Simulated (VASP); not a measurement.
# Te (P3_121) in VASP: single point with PBEsol

Aim: the single point of Te with PBEsol.

Program: VASP 6.6.1. These are calculated values, not measurements. Logs are shortened: lines on timing, memory, paths and dates and some standing lists are left out, and cuts for length are marked.

## 1. The cell of the first run

It takes space group P3_121 (No. 152, trigonal). The conventional cell has a = 4.336 Å, b = 4.336 Å, c = 5.933 Å, α = 90.00°, β = 90.00°, γ = 120.00°. Within 3.8 Å of Te (site symmetry 2) lie 6 Te at 2.90 to 3.36 Å.

## 2. Single point, PBEsol

Contents of INCAR:

```
PREC     = Accurate       # precision mode
ENCUT    = 500            # plane-wave cutoff, eV
EDIFF    = 1E-6           # SCF threshold, eV
ISMEAR   = -1             # smearing method
SIGMA    = 0.05           # smearing width, eV
LREAL    = False          # projectors in reciprocal space
LASPH    = True           # aspherical terms in the spheres
NELM     = 120            # most SCF steps
ALGO     = Normal         # electronic algorithm
ISIF     = 2              # what is computed and relaxed
LWAVE    = False          # write WAVECAR
LCHARG   = False          # write CHGCAR
GGA      = PS             # functional
NBANDS   = 16             # bands
GGA_COMPAT= False
```

Contents of KPOINTS:

```
Automatic mesh
0
Gamma
  8 8 5
```

Contents of POSCAR:

```
Te
1.0
    4.3361642347      0.0000000000      0.0000000000
   -2.1680821174      3.7552283822      0.0000000000
    0.0000000000      0.0000000000      5.9326525748
Te
3
Direct
    0.2832894161      0.0000000000      0.3333333333
    0.0000000000      0.2832894161      0.6666666667
    0.7167105839      0.7167105839      1.0000000000
```

Potentials or basis: VASP PAW PBE potentials, release 64 (Te).

The run is started by

```sh
$ cat potpaw_PBE.64/Te/POTCAR > POTCAR
$ mpirun -np 1 vasp_std > vasp.out
```

OUTCAR:

```text
PREC = Accurate
   ENCUT = 500
   EDIFF = 1E-6
   ISMEAR = -1
   LREAL = False
   LASPH = True
   NELM = 120
   ISIF = 2
   GGA = PS

 ion  position               nearest neighbor table
   1  0.283  0.000  0.333-   3 2.90   2 2.90   3 3.36   3 3.36   2 3.36   2 3.36
   2  0.000  0.283  0.667-   3 2.90   1 2.90   3 3.36   3 3.36   1 3.36   1 3.36
   3  0.717  0.717  0.000-   2 2.90   1 2.90   1 3.36   2 3.36   2 3.36   1 3.36

  LATTYP: Found a hexagonal cell.
 ALAT       =     4.3361642347
 C/A-ratio  =     1.3681798598

  Lattice vectors:

 A1 = (   4.3361642347,   0.0000000000,   0.0000000000)
 A2 = (  -2.1680821174,   3.7552283822,   0.0000000000)
 A3 = (   0.0000000000,   0.0000000000,   5.9326525748)

Analysis of symmetry for initial positions (statically):
=====================================================================
 Subroutine PRICEL returns:
 Original cell was already a primitive cell.

 Routine SETGRP: Setting up the symmetry group for a
 hexagonal supercell.

 Subroutine GETGRP returns: Found  6 space group operations
 (whereof  2 operations were pure point group operations)
 out of a pool of 24 trial point group operations.

The static configuration has the point symmetry C_2 .
 The point group associated with its full space group is D_3 .

Analysis of symmetry for dynamics (positions and initial velocities):
=====================================================================
 Subroutine PRICEL returns:
 Original cell was already a primitive cell.

 Routine SETGRP: Setting up the symmetry group for a
 hexagonal supercell.

 Subroutine GETGRP returns: Found  6 space group operations
 (whereof  2 operations were pure point group operations)
 out of a pool of 24 trial point group operations.

The dynamic configuration has the point symmetry C_2 .
 The point group associated with its full space group is D_3 .

 Subroutine INISYM returns: Found  6 space group operations
 (whereof  2 operations are pure point group operations),
 and found     1 'primitive' translations

----------------------------------------------------------------------------------------

                                     Primitive cell

  volume of cell :      96.6031

  direct lattice vectors                    reciprocal lattice vectors
     4.336164235  0.000000000  0.000000000     0.230618571  0.133147694  0.000000000
    -2.168082117  3.755228382  0.000000000     0.000000000  0.266295388  0.000000000
     0.000000000  0.000000000  5.932652575     0.000000000  0.000000000  0.168558665

  length of vectors
     4.336164235  4.336164235  5.932652575     0.266295388  0.266295388  0.168558665

  position of ions in fractional coordinates (direct lattice)
     0.283289416  0.000000000  0.333333333
     0.000000000  0.283289416  0.666666667
     0.716710584  0.716710584  0.000000000

  ion indices of the primitive-cell ions
   primitive index   ion index
                 1           1
                 2           2
                 3           3

----------------------------------------------------------------------------------------

 KPOINTS: Automatic mesh

Automatic generation of k-mesh.
 Grid dimensions read from file:
 generate k-points for:    8    8    5

 Generating k-lattice:

  Cartesian coordinates                     Fractional coordinates (reciprocal lattice)
     0.028827321  0.016643462  0.000000000     0.125000000  0.000000000  0.000000000
     0.000000000  0.033286924  0.000000000     0.000000000  0.125000000  0.000000000
     0.000000000  0.000000000  0.033711733     0.000000000  0.000000000  0.200000000

  Length of vectors
     0.033286924  0.033286924  0.033711733

  Shift w.r.t. Gamma in fractional coordinates (k-lattice)
     0.000000000  0.000000000  0.000000000

 Subroutine IBZKPT returns following result:
 ===========================================

 Found     40 irreducible k-points:

 Following reciprocal coordinates:
            Coordinates               Weight
  0.000000  0.000000  0.000000      1.000000
  0.125000 -0.000000  0.000000      6.000000
  0.250000 -0.000000  0.000000      6.000000
  0.375000 -0.000000  0.000000      6.000000
  0.500000 -0.000000  0.000000      3.000000
  0.125000  0.125000  0.000000      6.000000
[... 16 lines left out ...]
 -0.125000  0.500000  0.200000     12.000000
  0.250000  0.250000  0.200000     12.000000
 [... further k-points ...]
   k-points           NKPTS =     40   k-points in BZ     NKDIM =     40   number of bands    NBANDS=     16
   number of dos      NEDOS =    301   number of ions     NIONS =      3
   total plane-waves  NPLWV =  49152
   dimension x,y,z NGX =    32 NGY =   32 NGZ =   48
   dimension x,y,z NGXF=    64 NGYF=   64 NGZF=   96
   ions per type =               3
   NGX,Y,Z   is equivalent  to a cutoff of  12.27, 12.27, 13.45 a.u.
   NGXF,Y,Z  is equivalent  to a cutoff of  24.54, 24.54, 26.90 a.u.
 SYSTEM =  unknown system
   PREC   = accura    normal or accurate (medium, high low for compatibility)
   ISTART =      0    job   : 0-new  1-cont  2-samecut
   ICHARG =      2    charge: 1-file 2-atom 10-const
   ISPIN  =      1    spin polarized calculation?
   LNONCOLLINEAR =      F non collinear calculations
   LSORBIT =      F    spin-orbit coupling
   LASPH  =      T    aspherical Exc in radial PAW
   ENCUT  =  500.0 eV  36.75 Ry    6.06 a.u.   7.91  7.91 10.82*2*pi/ulx,y,z
   NELM   =    120;   NELMIN=  2; NELMDL= -5     # of ELM steps
   EDIFF  = 0.1E-05   stopping-criterion for ELM
   LREAL  =      F    real-space projection
   EDIFFG = 0.1E-04   stopping-criterion for IOM
   NSW    =      0    number of steps for IOM
   IBRION =     -1    ionic relax: 0-MD 1-quasi-New 2-CG
   NFREE  =      0    steps in history (QN), initial steepest desc. (CG)
   ISIF   =      2    stress and relaxation
   ISYM   =      2    0-nonsym 1-usesym 2-fastsym
   POTIM  = 0.5000    time-step for ionic-motion
   TEBEG  =    0.0;   TEEND  =   0.0 temperature during run
   PSTRESS=    0.0 pullay stress
   NELECT =      18.0000    total number of electrons
   NUPDOWN=      -1.0000    fix difference up-down
   EMIN   =  10.00;   EMAX   =-10.00  energy-range for DOS
   EFERMI =   0.00;   METHOD = LEGACY
   ISMEAR =    -1;   SIGMA  =   0.05  broadening in eV -4-tet -1-fermi 0-gaus
   EFERMI_NEDOS =   21; number of points for ismear=-14 and -15
   IALGO  =     38    algorithm
   IMIX   =      4    mixing-type and parameters
     AMIX     =   0.40;   BMIX     =  1.00
     AMIX_MAG =   1.60;   BMIX_MAG =  1.00
  volume/ion in A,a.u.               =      32.20       217.30
  Fermi-wavevector in a.u.,A,eV,Ry     =   0.935051  1.766990 11.895853  0.874321
  Thomas-Fermi vector in A             =   2.061919
   LORBIT       =      0    0 simple, 1 ext, 2 COOP (PROOUT), +10 PAW based schemes
   GGA     = PS    functional components
   LHFCALC =     F    Hartree Fock is set to
   AEXX    =    0.0000 exact exchange contribution
   IVDW    =     0    specifies the selected vdW correction
   LEPSILON=     F    determine dielectric tensor
   LRPA    =     F    only Hartree local field effects (RPA)
 non-spin polarized calculation
  energy-cutoff  :      500.00
  volume of cell :       96.60
 maximum number of plane-waves:      2468
   NGX = 15   NGY = 15   NGZ = 21

 number of electron      17.9999997 magnetization

 Free energy of the ion-electron system (eV)
  ---------------------------------------------------
  ext. energy  EPLUGINS =         0.00000000
  ---------------------------------------------------
  free energy    TOTEN  =       -10.58090545 eV

  energy without entropy =      -10.58060633  energy(sigma->0) =      -10.58075589

 E-fermi :   6.5610     XC(G=0):  -9.4776

 val. band max:        6.2951661227   @ k =   0.3750   0.2500   0.4000
 cond. band min:       6.7658423323   @ k =   0.0000   0.0000   0.4000
 fundamental gap:      0.4706762096
 Fermi energy:         6.5610346811

 k-point     1 :       0.0000    0.0000    0.0000
  band No.  band energies     occupation
      1      -7.3960      2.00000
      2      -3.9985      2.00000
      3      -3.9985      2.00000
      4       3.5143      2.00000
      5       3.8764      2.00000
      6       3.8764      2.00000
[... 8 lines left out ...]
     15      12.5944      0.00000
     16      12.5948      0.00000

 k-point     2 :       0.1250   -0.0000    0.0000
  band No.  band energies     occupation
      1      -7.2727      2.00000
      2      -4.0169      2.00000
      3      -3.9593      2.00000
      4       2.5864      2.00000
      5       3.2184      2.00000
      6       3.4844      2.00000
[... 8 lines left out ...]
     15      12.4774      0.00000
     16      12.8357      0.00000

 k-point     3 :       0.2500   -0.0000    0.0000
  band No.  band energies     occupation
      1      -6.9179      2.00000
      2      -4.1645      2.00000
      3      -3.8523      2.00000
      4       1.6272      2.00000
      5       2.4427      2.00000
      6       2.9593      2.00000
[... 8 lines left out ...]
     15      12.8693      0.00000
     16      13.7447      0.00000

 k-point     4 :       0.3750   -0.0000    0.0000
  band No.  band energies     occupation
      1      -6.4027      2.00000
      2      -4.5579      2.00000
      3      -3.7285      2.00000
      4       1.3514      2.00000
      5       1.9187      2.00000
      6       2.5940      2.00000
[... 8 lines left out ...]
     15      14.0304      0.00000
     16      14.8283      0.00000

 k-point     5 :       0.5000   -0.0000    0.0000
  band No.  band energies     occupation
      1      -6.0475      2.00000
      2      -4.8918      2.00000
      3      -3.6720      2.00000
      4       1.4187      2.00000
      5       1.8625      2.00000
      6       2.5286      2.00000
[... 8 lines left out ...]
     15      15.2093      0.00000
     16      15.6615      0.00000

 k-point     6 :       0.1250    0.1250    0.0000
  band No.  band energies     occupation
      1      -7.0331      2.00000
      2      -4.0670      2.00000
      3      -3.9219      2.00000
      4       1.9459      2.00000
      5       2.2509      2.00000
      6       3.6279      2.00000
[... 8 lines left out ...]
     15      12.9607      0.00000
     16      13.4261      0.00000
[... 267 lines left out ...]
 k-point    21 :      -0.1250    0.3750    0.2000
  band No.  band energies     occupation
      1      -6.4547      2.00000
      2      -4.8978      2.00000
      3      -3.3691      2.00000
      4       1.1674      2.00000
      5       1.9913      2.00000
      6       2.8931      2.00000
[... 8 lines left out ...]
     15      13.6577      0.00000
     16      14.6065      0.00000

 k-point    22 :       0.3750    0.1250    0.2000
  band No.  band energies     occupation
      1      -6.0138      2.00000
      2      -4.7535      2.00000
      3      -3.9436      2.00000
      4       1.4121      2.00000
      5       1.6332      2.00000
      6       2.8296      2.00000
[... 8 lines left out ...]
     15      13.7000      0.00000
     16      14.4369      0.00000

 k-point    23 :      -0.1250    0.5000    0.2000
  band No.  band energies     occupation
      1      -5.9722      2.00000
      2      -4.9553      2.00000
      3      -3.7067      2.00000
      4       0.9379      2.00000
      5       1.7067      2.00000
      6       2.7358      2.00000
[... 8 lines left out ...]
     15      13.8852      0.00000
     16      15.2922      0.00000

 k-point    24 :       0.2500    0.2500    0.2000
  band No.  band energies     occupation
      1      -6.0264      2.00000
      2      -4.7674      2.00000
      3      -3.8806      2.00000
      4       1.1099      2.00000
      5       1.9459      2.00000
      6       2.6764      2.00000
[... 8 lines left out ...]
     15      14.0304      0.00000
     16      14.3866      0.00000

 [... further k-points ...]

------------------------ aborting loop because EDIFF is reached ----------------------------------------

  FORCE on cell =-STRESS in cart. coord.  units (eV):
  Direction    XX          YY          ZZ          XY          YZ          ZX
  --------------------------------------------------------------------------------------
  -------------------------------------------------------------------------------------
  Total       -0.0629749     -0.0629749      0.0957880      0.0000000      0.0000000      0.0000000
  in kB       -1.0444485     -1.0444485      1.5886585      0.0000000      0.0000000      0.0000000
  external PRESSURE =      -0.1667462 kB  Pullay stress =       0.0000000 kB

 VOLUME and BASIS-vectors are now :
 -----------------------------------------------------------------------------
  energy-cutoff  :      500.00
  volume of cell :       96.60
      direct lattice vectors                 reciprocal lattice vectors
     4.336164235  0.000000000  0.000000000     0.230618571  0.133147694  0.000000000
    -2.168082117  3.755228382  0.000000000     0.000000000  0.266295388  0.000000000
     0.000000000  0.000000000  5.932652575     0.000000000  0.000000000  0.168558665

 POSITION                                       TOTAL-FORCE (eV/Angst)
 -----------------------------------------------------------------------------------
      1.22839      0.00000      1.97755         0.014525      0.000000      0.000000
     -0.61419      1.06382      3.95510        -0.007262      0.012579     -0.000000
      1.55389      2.69141      0.00000        -0.007262     -0.012579     -0.000000
 -----------------------------------------------------------------------------------
    total drift:                                0.000000      0.000000      0.000000

  FREE ENERGIE OF THE ION-ELECTRON SYSTEM (eV)
  ---------------------------------------------------
  free  energy   TOTEN  =       -10.5809054488 eV

  energy  without entropy=      -10.5806063295  energy(sigma->0) =      -10.58075589
```

Run time: 38 s. Hardware: 1 thread of Intel Xeon 8481C, shared host; peak memory 0.23 GiB.

What came out:

```yaml
Free_energy: -10.5809 eV
Pressure: 0.0 GPa
Largest_force: 0.015 eV/Å
Band_gap_on_the_k_mesh: 0.47 eV (least direct gap 0.63 eV)
```

Forces in eV/Å, atoms in the order of the input:
```
Te   0.015  0.000  0.000
Te  -0.007  0.013  0.000
Te  -0.007 -0.013  0.000
```

Levels at points of the mesh, in eV from the valence-band top:
| k point | band 5 | band 6 | band 7 | band 8 | band 9 | band 10 | band 11 | band 12 | band 13 | band 14 |
| --- | --- | --- | --- | --- | --- | --- | --- | --- | --- | --- |
| (0.00, 0.00, 0.00) | -2.42 | -2.42 | -1.58 | -1.58 | -0.92 | 1.21 | 1.21 | 1.85 | 5.02 | 5.02 |
| (0.50, 0.00, 0.00) | -4.43 | -3.77 | -3.68 | -0.66 | -0.52 | 0.79 | 0.80 | 2.64 | 4.01 | 7.84 |

Caveat: the PAW data sets were made with another functional, which shifts forces and pressure a little; spin-orbit coupling is left out, which moves the levels of the heavy elements. A k mesh can miss the band edges.
